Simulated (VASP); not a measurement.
# GaAs in VASP: further runs

The runs below take GaAs through single point, with LDA.

All numbers are computed with VASP 6.6.1; they aren't measurements. Logs are shortened: lines on timing, memory, paths and dates and some standing lists are left out, and cuts for length are marked.

## Step 1: The cell of the first run

The cell holds a slab with vacuum, 2 atoms: a = 3.706 Å, b = 3.706 Å, c = 28.000 Å, α = 90.00°, β = 90.00°, γ = 120.00°.

## Step 2: Single point, LDA

File INCAR:

```
SYSTEM = GaAs
ALGO     = Normal         ! electronic algorithm
DIPOL    = 0.5 0.5 0.500
EDIFF    = 1E-6           ! SCF threshold, eV
ENCUT    = 400            ! plane-wave cutoff, eV
GGA_COMPAT= .FALSE.      
IDIPOL   = 3            
ISIF     = 2              ! what is computed and relaxed
ISMEAR   = 0              ! smearing method
LASPH    = .TRUE.         ! aspherical terms in the spheres
LCHARG   = .FALSE.        ! write CHGCAR
LDIPOL   = .TRUE.       
LREAL    = .FALSE.        ! projectors in reciprocal space
LWAVE    = .FALSE.        ! write WAVECAR
NBANDS   = 16             ! bands
NELM     = 120            ! most SCF steps
NELMDL   = -8           
PREC     = Accurate       ! precision mode
SIGMA    = 0.02           ! smearing width, eV
```

File KPOINTS:

```
k-points
0
G
  12 12 1
  0 0 0
```

File POSCAR:

```
GaAs
1.0
    3.7060000000      0.0000000000      0.0000000000
   -1.8530000000      3.2094901464      0.0000000000
    0.0000000000      0.0000000000     28.0000000000
Ga As
1 1
Direct
    0.3333333333      0.6666666667      0.5025535714
    0.6666666667      0.3333333333      0.4974464286
```

Potentials or basis: VASP PAW LDA potentials, release 64 (Ga_d, As).

Run with:

```sh
$ cat potpaw_LDA.64/Ga_d/POTCAR potpaw_LDA.64/As/POTCAR > POTCAR
$ mpirun -np 1 vasp_std > vasp.out
```

OUTCAR:

```text
SYSTEM = GaAs
   EDIFF = 1E-6
   ENCUT = 400
   ISIF = 2
   ISMEAR = 0
   LASPH = .TRUE.
   LREAL = .FALSE.
   NELM = 120
   NELMDL = -8
   PREC = Accurate

 ion  position               nearest neighbor table
   1  0.333  0.667  0.503-   2 2.14   2 2.14   2 2.14
   2  0.667  0.333  0.497-   1 2.14   1 2.14   1 2.14

  LATTYP: Found a hexagonal cell.
 ALAT       =     3.7060000000
 C/A-ratio  =     7.5553157043

  Lattice vectors:

 A1 = (   3.7060000000,   0.0000000000,   0.0000000000)
 A2 = (  -1.8530000000,   3.2094901464,   0.0000000000)
 A3 = (   0.0000000000,   0.0000000000,  28.0000000000)

Analysis of symmetry for initial positions (statically):
=====================================================================
 Subroutine PRICEL returns:
 Original cell was already a primitive cell.

 Routine SETGRP: Setting up the symmetry group for a
 hexagonal supercell.

 Subroutine GETGRP returns: Found  6 space group operations
 (whereof  6 operations were pure point group operations)
 out of a pool of 24 trial point group operations.

The static configuration has the point symmetry C_3v.

Analysis of symmetry for dynamics (positions and initial velocities):
=====================================================================
 Subroutine PRICEL returns:
 Original cell was already a primitive cell.

 Routine SETGRP: Setting up the symmetry group for a
 hexagonal supercell.

 Subroutine GETGRP returns: Found  6 space group operations
 (whereof  6 operations were pure point group operations)
 out of a pool of 24 trial point group operations.

The dynamic configuration has the point symmetry C_3v.

 Subroutine INISYM returns: Found  6 space group operations
 (whereof  6 operations are pure point group operations),
 and found     1 'primitive' translations

----------------------------------------------------------------------------------------

                                     Primitive cell

  volume of cell :     333.0424

  direct lattice vectors                    reciprocal lattice vectors
     3.706000000  0.000000000  0.000000000     0.269832704  0.155787984  0.000000000
    -1.853000000  3.209490146  0.000000000     0.000000000  0.311575968  0.000000000
     0.000000000  0.000000000 28.000000000     0.000000000  0.000000000  0.035714286

  length of vectors
     3.706000000  3.706000000 28.000000000     0.311575968  0.311575968  0.035714286
[... 79 lines left out ...]
   IBRION =     -1    ionic relax: 0-MD 1-quasi-New 2-CG
   NFREE  =      0    steps in history (QN), initial steepest desc. (CG)
   ISIF   =      2    stress and relaxation
   ISYM   =      2    0-nonsym 1-usesym 2-fastsym
   POTIM  = 0.5000    time-step for ionic-motion
   TEBEG  =    0.0;   TEEND  =   0.0 temperature during run
   PSTRESS=    0.0 pullay stress
   NELECT =      18.0000    total number of electrons
   NUPDOWN=      -1.0000    fix difference up-down
   EMIN   =  10.00;   EMAX   =-10.00  energy-range for DOS
   EFERMI =   0.00;   METHOD = LEGACY
   ISMEAR =     0;   SIGMA  =   0.02  broadening in eV -4-tet -1-fermi 0-gaus
   EFERMI_NEDOS =   21; number of points for ismear=-14 and -15
   IALGO  =     38    algorithm
   IMIX   =      4    mixing-type and parameters
     AMIX     =   0.40;   BMIX     =  1.00
     AMIX_MAG =   1.60;   BMIX_MAG =  1.00
  volume/ion in A,a.u.               =     166.52      1123.74
  Fermi-wavevector in a.u.,A,eV,Ry     =   0.618965  1.169674  5.212626  0.383117
  Thomas-Fermi vector in A             =   1.677594
   LORBIT       =      0    0 simple, 1 ext, 2 COOP (PROOUT), +10 PAW based schemes
   GGA     = CA    functional components
   LHFCALC =     F    Hartree Fock is set to
   AEXX    =    0.0000 exact exchange contribution
   IVDW    =     0    specifies the selected vdW correction
   LEPSILON=     F    determine dielectric tensor
   LRPA    =     F    only Hartree local field effects (RPA)
 non-spin polarized calculation
 Gauss-broadening in eV      SIGMA  =   0.02
  energy-cutoff  :      400.00
  volume of cell :      333.04
 maximum number of plane-waves:      6132
   NGX = 13   NGY = 13   NGZ = 91

 dipolmoment           0.000000      0.000000      0.000001 electrons x Angstroem

 number of electron      18.0000018 magnetization

 dipolmoment           0.000000      0.000000     -0.014348 electrons x Angstroem

 Free energy of the ion-electron system (eV)
  ---------------------------------------------------
  ext. energy  EPLUGINS =         0.00000000
  ---------------------------------------------------
  free energy    TOTEN  =        -7.88374615 eV

  energy without entropy =       -7.88374615  energy(sigma->0) =       -7.88374615

 E-fermi :  -4.0462     XC(G=0):  -1.6967

 val. band max:       -4.1501229411   @ k =   0.3333   0.3333   0.0000
 cond. band min:      -2.0527028652   @ k =   0.3333   0.3333   0.0000
 fundamental gap:      2.0974200759
 Fermi energy:        -4.0462026210

 k-point     1 :       0.0000    0.0000    0.0000
  band No.  band energies     occupation
      1     -19.5085      2.00000
      2     -19.3339      2.00000
      3     -19.3339      2.00000
      4     -19.1021      2.00000
      5     -19.1021      2.00000
      6     -16.7131      2.00000
[... 338 lines left out ...]
      3     -19.1973      2.00000
      4     -19.1358      2.00000
      5     -19.1179      2.00000
      6     -14.2931      2.00000
[... 8 lines left out ...]
     15       4.9885      0.00000
     16       5.0659      0.00000

------------------------ aborting loop because EDIFF is reached ----------------------------------------

 vacuum level on the upper side and lower side of the slab       (xc-potential included)        -0.114         0.100

  FORCE on cell =-STRESS in cart. coord.  units (eV):
  Direction    XX          YY          ZZ          XY          YZ          ZX
  --------------------------------------------------------------------------------------
  -------------------------------------------------------------------------------------
  Total        8.4934231      8.4934231      0.0045723      0.0000000      0.0000000      0.0000000
  in kB       40.8595754     40.8595754      0.0219959      0.0000000      0.0000000      0.0000000
  external PRESSURE =      27.2470489 kB  Pullay stress =       0.0000000 kB

 VOLUME and BASIS-vectors are now :
 -----------------------------------------------------------------------------
  energy-cutoff  :      400.00
  volume of cell :      333.04
      direct lattice vectors                 reciprocal lattice vectors
     3.706000000  0.000000000  0.000000000     0.269832704  0.155787984  0.000000000
    -1.853000000  3.209490146  0.000000000     0.000000000  0.311575968  0.000000000
     0.000000000  0.000000000 28.000000000     0.000000000  0.000000000  0.035714286

 POSITION                                       TOTAL-FORCE (eV/Angst)
 -----------------------------------------------------------------------------------
     -0.00000      2.13966     14.07150         0.000000      0.000000      0.451422
      1.85300      1.06983     13.92850        -0.000000     -0.000000     -0.451422
 -----------------------------------------------------------------------------------
    total drift:                                0.000002     -0.000003      0.000144

  FREE ENERGIE OF THE ION-ELECTRON SYSTEM (eV)
  ---------------------------------------------------
  free  energy   TOTEN  =        -7.8837461508 eV

  energy  without entropy=       -7.8837461508  energy(sigma->0) =       -7.88374615

 vacuum level on the upper side and lower side of the slab         1.050         1.269
```

OSZICAR:

```text
N       E                     dE             d eps       ncg     rms          rms(c)
DAV:   1     0.757313655811E+02    0.75731E+02   -0.66160E+03   752   0.674E+02
DAV:   2    -0.188149997030E+01   -0.77613E+02   -0.74998E+02   768   0.163E+02
DAV:   3    -0.819690245487E+01   -0.63154E+01   -0.62920E+01   816   0.518E+01
[... 17 lines left out ...]
DAV:  21    -0.788372741794E+01   -0.22003E-04   -0.18118E-06   672   0.725E-03    0.684E-04
DAV:  22    -0.788373491255E+01   -0.74946E-05   -0.23520E-07   592   0.321E-03    0.769E-04
DAV:  23    -0.788374310287E+01   -0.81903E-05   -0.32643E-07   576   0.202E-03    0.672E-04
DAV:  24    -0.788374557566E+01   -0.24728E-05   -0.54265E-08   544   0.117E-03    0.121E-04
DAV:  25    -0.788374615082E+01   -0.57516E-06   -0.81342E-09   600   0.125E-03
   1 F= -.78837462E+01 E0= -.78837462E+01  d E =-.294976E-15
```

It took 79 s on 1 thread of Intel Xeon 8481C, shared host; peak memory 0.29 GiB.

Results:

```
Free energy            : -7.8837 eV
Largest force          : 0.451 eV/Å
Band gap on the k mesh : 2.10 eV
```

Forces on the atoms (eV/Å):
```
Ga   0.000  0.000  0.451
As   0.000  0.000 -0.451
```

## Step 3: Single point, LDA

This run uses another cell than the first one.

File INCAR:

```
SYSTEM = GaAs
ALGO = Normal ; DIPOL = 0.5 0.5 0.500
EDIFF = 1E-6 ; ENCUT = 400
GGA_COMPAT = .False. ; IDIPOL = 3
ISIF = 2 ; ISMEAR = 0
LASPH = .True. ; LCHARG = .True.
LDIPOL = .True. ; LELF = .True.
LREAL = .False. ; LVACPOTAV = .True.
LVHAR = .True. ; LWAVE = .False.
NBANDS = 16 ; NELM = 120
NELMDL = -8 ; PREC = Accurate
SIGMA = 0.02
```

File KPOINTS:

```
k-points
0
Gamma
  12 12 1
  0 0 0
```

File POSCAR:

```
GaAs
1.0
    4.0870000000      0.0000000000      0.0000000000
   -2.0435000000      3.5394458253      0.0000000000
    0.0000000000      0.0000000000     28.0000000000
Ga As
1 1
Direct
    0.3333333333      0.6666666667      0.5178571429
    0.6666666667      0.3333333333      0.4821428571
```

Potentials or basis: VASP PAW LDA potentials, release 64 (Ga_d, As).

Run with:

```sh
$ cat potpaw_LDA.64/Ga_d/POTCAR potpaw_LDA.64/As/POTCAR > POTCAR
$ mpirun -np 1 vasp_std > vasp.out
```

OUTCAR:

```text
SYSTEM = GaAs
   EDIFF = 1E-6
   ENCUT = 400
   ISIF = 2
   ISMEAR = 0
   LASPH = .True.
   LREAL = .False.
   NELM = 120
   NELMDL = -8
   PREC = Accurate

 ion  position               nearest neighbor table
   1  0.333  0.667  0.518-   2 2.56   2 2.56   2 2.56
   2  0.667  0.333  0.482-   1 2.56   1 2.56   1 2.56

  LATTYP: Found a hexagonal cell.
 ALAT       =     4.0870000000
 C/A-ratio  =     6.8509909469

  Lattice vectors:

 A1 = (   4.0870000000,   0.0000000000,   0.0000000000)
 A2 = (  -2.0435000000,   3.5394458253,   0.0000000000)
 A3 = (   0.0000000000,   0.0000000000,  28.0000000000)

Analysis of symmetry for initial positions (statically):
=====================================================================
 Subroutine PRICEL returns:
 Original cell was already a primitive cell.

 Routine SETGRP: Setting up the symmetry group for a
 hexagonal supercell.

 Subroutine GETGRP returns: Found  6 space group operations
 (whereof  6 operations were pure point group operations)
 out of a pool of 24 trial point group operations.

The static configuration has the point symmetry C_3v.

Analysis of symmetry for dynamics (positions and initial velocities):
=====================================================================
 Subroutine PRICEL returns:
 Original cell was already a primitive cell.

 Routine SETGRP: Setting up the symmetry group for a
 hexagonal supercell.

 Subroutine GETGRP returns: Found  6 space group operations
 (whereof  6 operations were pure point group operations)
 out of a pool of 24 trial point group operations.

The dynamic configuration has the point symmetry C_3v.

 Subroutine INISYM returns: Found  6 space group operations
 (whereof  6 operations are pure point group operations),
 and found     1 'primitive' translations

[... 109 lines left out ...]
  volume/ion in A,a.u.               =     202.52      1366.67
  Fermi-wavevector in a.u.,A,eV,Ry     =   0.579873  1.095801  4.574998  0.336253
  Thomas-Fermi vector in A             =   1.623755
   LORBIT       =      0    0 simple, 1 ext, 2 COOP (PROOUT), +10 PAW based schemes
   GGA     = CA    functional components
   LHFCALC =     F    Hartree Fock is set to
   AEXX    =    0.0000 exact exchange contribution
   IVDW    =     0    specifies the selected vdW correction
   LEPSILON=     F    determine dielectric tensor
   LRPA    =     F    only Hartree local field effects (RPA)
 non-spin polarized calculation
 Gauss-broadening in eV      SIGMA  =   0.02
  energy-cutoff  :      400.00
  volume of cell :      405.04
 maximum number of plane-waves:      7423
 NGX is ok and might be reduce to    28
   NGX = 13   NGY = 13   NGZ = 91

 dipolmoment           0.000000      0.000000      0.000006 electrons x Angstroem

 number of electron      18.0000000 magnetization

 dipolmoment           0.000000      0.000000     -0.087584 electrons x Angstroem

 Free energy of the ion-electron system (eV)
  ---------------------------------------------------
  ext. energy  EPLUGINS =         0.00000000
  ---------------------------------------------------
  free energy    TOTEN  =        -8.03063914 eV

  energy without entropy =       -8.03063914  energy(sigma->0) =       -8.03063914

 E-fermi :  -3.5328     XC(G=0):  -1.6705

 val. band max:       -3.6500497755   @ k =   0.0000   0.0000   0.0000
 cond. band min:      -3.1694998010   @ k =   0.5000   0.0000   0.0000
 fundamental gap:      0.4805499745
 Fermi energy:        -3.5328222863

 k-point     1 :       0.0000    0.0000    0.0000
  band No.  band energies     occupation
      1     -18.4731      2.00000
      2     -18.4234      2.00000
      3     -18.4234      2.00000
      4     -18.3245      2.00000
      5     -18.3245      2.00000
      6     -14.6871      2.00000
[... 338 lines left out ...]
      3     -18.4306      2.00000
      4     -18.3327      2.00000
      5     -18.3068      2.00000
      6     -13.2582      2.00000
[... 8 lines left out ...]
     15       3.5295      0.00000
     16       3.9780      0.00000

------------------------ aborting loop because EDIFF is reached ----------------------------------------

  FORCE on cell =-STRESS in cart. coord.  units (eV):
  Direction    XX          YY          ZZ          XY          YZ          ZX
  --------------------------------------------------------------------------------------
  -------------------------------------------------------------------------------------
  Total       -2.7741934     -2.7741934     -2.0391401      0.0000000     -0.0000000      0.0000000
  in kB      -10.9736064    -10.9736064     -8.0660275      0.0000000     -0.0000000      0.0000000
  external PRESSURE =     -10.0044135 kB  Pullay stress =       0.0000000 kB

 VOLUME and BASIS-vectors are now :
 -----------------------------------------------------------------------------
  energy-cutoff  :      400.00
  volume of cell :      405.04
      direct lattice vectors                 reciprocal lattice vectors
     4.087000000  0.000000000  0.000000000     0.244678248  0.141265052  0.000000000
    -2.043500000  3.539445825  0.000000000     0.000000000  0.282530105  0.000000000
     0.000000000  0.000000000 28.000000000     0.000000000  0.000000000  0.035714286

 POSITION                                       TOTAL-FORCE (eV/Angst)
 -----------------------------------------------------------------------------------
     -0.00000      2.35963     14.50000         0.000000      0.000000     -1.980899
      2.04350      1.17982     13.50000        -0.000000     -0.000000      1.980899
 -----------------------------------------------------------------------------------
    total drift:                               -0.000001      0.000001      0.001505

  FREE ENERGIE OF THE ION-ELECTRON SYSTEM (eV)
  ---------------------------------------------------
  free  energy   TOTEN  =        -8.0306391412 eV

  energy  without entropy=       -8.0306391412  energy(sigma->0) =       -8.03063914

 vacuum level on the upper side and lower side of the slab         0.375         1.471
```

Run time: 95 s. Hardware: 1 thread of Intel Xeon 8481C, shared host; peak memory 0.34 GiB.

What came out:

- Free energy: -8.0306 eV
- Largest force: 1.981 eV/Å
- Band gap on the k mesh: 0.48 eV (least direct gap 0.90 eV)

Forces in eV/Å, atoms in the order of the input:
```
Ga   0.000  0.000 -1.981
As   0.000  0.000  1.981
```

Caveat: semilocal functionals underestimate gaps, and a narrow one can read as zero.

## Step 4: Single point, LDA

File INCAR:

```
ALGO = Normal ; DIPOL = 0.5 0.5 0.500
EDIFF = 1E-6 ; ENCUT = 400
GGA = CA ; GGA_COMPAT = False
IDIPOL = 3 ; ISIF = 2
ISMEAR = 0 ; LASPH = True
LCHARG = False ; LDIPOL = True
LREAL = False ; LWAVE = False
NBANDS = 16 ; NELM = 120
NELMDL = -8 ; PREC = Accurate
SIGMA = 0.02
```

File KPOINTS:

```
k-points
0
Gamma
  12 12 1
```

File POSCAR:

```
GaAs
1.0
    3.7060000000      0.0000000000      0.0000000000
   -1.8530000000      3.2094901464      0.0000000000
    0.0000000000      0.0000000000     28.0000000000
Ga As
1 1
Direct
    0.3333333333      0.6666666667      0.5051071429
    0.6666666667      0.3333333333      0.4948928571
```

Run with:

```sh
$ cat potpaw_LDA.64/Ga_d/POTCAR potpaw_LDA.64/As/POTCAR > POTCAR
$ mpirun -np 1 vasp_std > vasp.out
```

It took 95 s on 1 thread of Intel Xeon 8481C, shared host; peak memory 0.29 GiB.

Results (log left out):

```
Free energy            : -7.9734 eV
Largest force          : 0.771 eV/Å
Band gap on the k mesh : 2.06 eV
```

Forces in eV/Å, atoms in the order of the input:
```
Ga   0.000  0.000  0.771
As   0.000  0.000 -0.771
```

Levels at points of the mesh, in eV from the valence-band top:
```
           k point  band 5  band 6  band 7  band 8  band 9  band 10  band 11  band 12  band 13  band 14
(0.00, 0.00, 0.00)  -14.83  -12.46   -2.96   -0.19   -0.19     2.48     3.89     5.07     5.29     5.41
(0.50, 0.00, 0.00)  -14.83  -10.45   -7.13   -2.24   -0.59     2.14     2.62     7.03     7.53     8.35
```

(Continued in part 2 of 2.)
